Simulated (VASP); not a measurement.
Write the native input for VASP 6.6.1 that does the following.

```yaml
Task: single point
Functional: PBE
Potentials_or_basis: VASP PAW PBE potentials, release 64 (Ge_d, Sn_d)
Cutoff: 520 eV
k_mesh: 6 × 6 × 2
Occupations: fermi-dirac, width 0.02 eV
Spin: no spin polarisation
Dipole_correction: no
Further_INCAR_settings: ALGO = Normal; EDIFF = 1e-06; NBANDS = 51
```

The structure of Sn5Ge lies in POSCAR:

```
Sn5Ge
1.0
    4.6111391182      0.0000000000      0.0000000000
   -2.3055695591      3.9933636168      0.0000000000
    0.0000000000      0.0000000000     11.2825644354
Ge Sn
1 5
Direct
    0.0000000000      0.0000000000     -0.0010653793
    0.6666666667      0.3333333333      0.6727910324
    0.3333333333      0.6666666667      0.3284359955
    0.6666666667      0.3333333333      0.9288558658
    0.3333333333      0.6666666667      0.5828346987
    0.0000000000      0.0000000000      0.2381477869
```

The input as run:

INCAR

```
SYSTEM = Sn5Ge
  ALGO = Normal
  EDIFF = 1E-6
  ENCUT = 520
  GGA = PE
  ISIF = 2
  ISMEAR = -1
  LASPH = .True.
  LCHARG = .False.
  LREAL = .False.
  LWAVE = .False.
  NBANDS = 51
  NELM = 60
  PREC = Accurate
  SIGMA = 0.02
```

KPOINTS

```
k-points
0
Gamma
  6 6 2
  0 0 0
```

Potentials or basis: VASP PAW PBE potentials, release 64 (Ge_d, Sn_d).

The run is started by

```bash
$ cat potpaw_PBE.64/Ge_d/POTCAR potpaw_PBE.64/Sn_d/POTCAR > POTCAR
$ mpirun -np 1 vasp_std > vasp.out
```

It gave:

```json
{
  "Pressure": "-0.1 GPa",
  "Largest force": "0.005 eV/Å",
  "Band gap on the k mesh": "zero (bands 42 and 43 overlap by 0.23 eV)"
}
```

Caveat: semilocal functionals underestimate gaps, and a narrow one can read as zero; spin-orbit coupling is left out, which moves the levels of the heavy elements.

It took 5 min on 1 thread of Intel Xeon 8259CL (shared host), peak memory 0.38 GiB.
